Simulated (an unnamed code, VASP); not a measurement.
**Two plane-wave programs on BiMo**

Contents of POSCAR:

```
BiMo
1.0
    4.6798630000      0.0000000000      0.0000000000
    0.0000000000      4.6798630000      0.0000000000
    0.0000000000      0.0000000000      3.4821730000
Mo Bi
2 2
Direct
    0.0000000000      0.5000000000      0.5000000000
    0.5000000000      0.0000000000      0.5000000000
    0.0000000000      0.0000000000      0.0000000000
    0.5000000000      0.5000000000      0.0000000000
```

INCAR.step1

```
ALGO     = Normal         # electronic algorithm
EDIFF    = 1E-5           # SCF threshold, eV
ENCUT    = 400            # plane-wave cutoff, eV
GGA      = PE             # functional
GGA_COMPAT= False        
ISIF     = 2              # what is computed and relaxed
ISMEAR   = -1             # smearing method
LASPH    = True           # aspherical terms in the spheres
LCHARG   = False          # write CHGCAR
LREAL    = False          # projectors in reciprocal space
LWAVE    = True           # write WAVECAR
NBANDS   = 37             # bands
NELM     = 120            # most SCF steps
PREC     = Accurate       # precision mode
SIGMA    = 0.1            # smearing width, eV
```

Contents of INCAR.step2:

```
ALGO     = Normal         # electronic algorithm
EDIFF    = 1E-6           # SCF threshold, eV
ENCUT    = 400            # plane-wave cutoff, eV
GGA      = PE             # functional
GGA_COMPAT= False        
HFSCREEN = 0.2079         # screening, 1/A
ISIF     = 2              # what is computed and relaxed
ISMEAR   = -1             # smearing method
ISTART   = 1            
LASPH    = True           # aspherical terms in the spheres
LCHARG   = False          # write CHGCAR
LHFCALC  = True           # exact exchange
LREAL    = False          # projectors in reciprocal space
LWAVE    = False          # write WAVECAR
NBANDS   = 37             # bands
NELM     = 120            # most SCF steps
PREC     = Accurate       # precision mode
PRECFOCK = Normal       
SIGMA    = 0.1            # smearing width, eV
```

Contents of KPOINTS:

```
k-points
0
Gamma
  3 3 3
```

Input for the unnamed code:

```yaml
crystal:
  lattice:
    - [4.679863, 0.0, 0.0]
    - [0.0, 4.679863, 0.0]
    - [0.0, 0.0, 3.482173]
  atoms:
    - { symbol: Mo, position: [0.0, 0.5, 0.5] }
    - { symbol: Mo, position: [0.5, 0.0, 0.5] }
    - { symbol: Bi, position: [0.0, 0.0, 0.0] }
    - { symbol: Bi, position: [0.5, 0.5, 0.0] }
  symmetry: { tolerance: 0.0003 }
kpoints:
  mp_grid: { grid: [3, 3, 3], shift: [0, 0, 0] }
magnetization:
  spin_polarized: false
scf:
  occupations: { method: fermi_dirac }
hamiltonian:
  pseudopotentials: { kind: paw }
  xc: hse06
basis:
  ecutwfc: 420
  fft_grid_basis: typed
output:
  forces: true
  stress: true
  eigenvalues: true
  bader: true
  populations: true
  elf: true
  write_potential: true
  volumetric_format: npy
  dos:
    e_range: [-12, 8]
    de: 0.05
    projected: { site_lists: { Bi: [Bi], Mo: [Mo] } }
```

Alike in both runs: task single point; functional HSE06; k mesh 3 × 3 × 3; no spin polarisation.

|  | VASP | unnamed code |
| --- | --- | --- |
| version | VASP 6.6.1 | unnamed code |
| potentials or method | VASP PAW PBE potentials, release 64 (Mo_sv, Bi_d) | PAW plane waves |
| plane-wave cutoff (eV) | 400 | 420 |
| occupations | fermi-dirac, width 0.1 eV | fermi-dirac |
| valence electrons in the cell | 58 | 58 |

```csv
,VASP,unnamed code,unnamed code less VASP
pressure (GPa),3.3,3.4,+0.12
"traceless stress, the component that is largest in VASP (GPa)",-7.75,-7.63,+0.121
```

The unnamed code's warnings: filled band counts differ across k points, stress exchange threshold loose, stress scf threshold loose.

The k mesh is coarse, so the values compare programs but aren't converged. Neither program's run includes spin-orbit coupling.
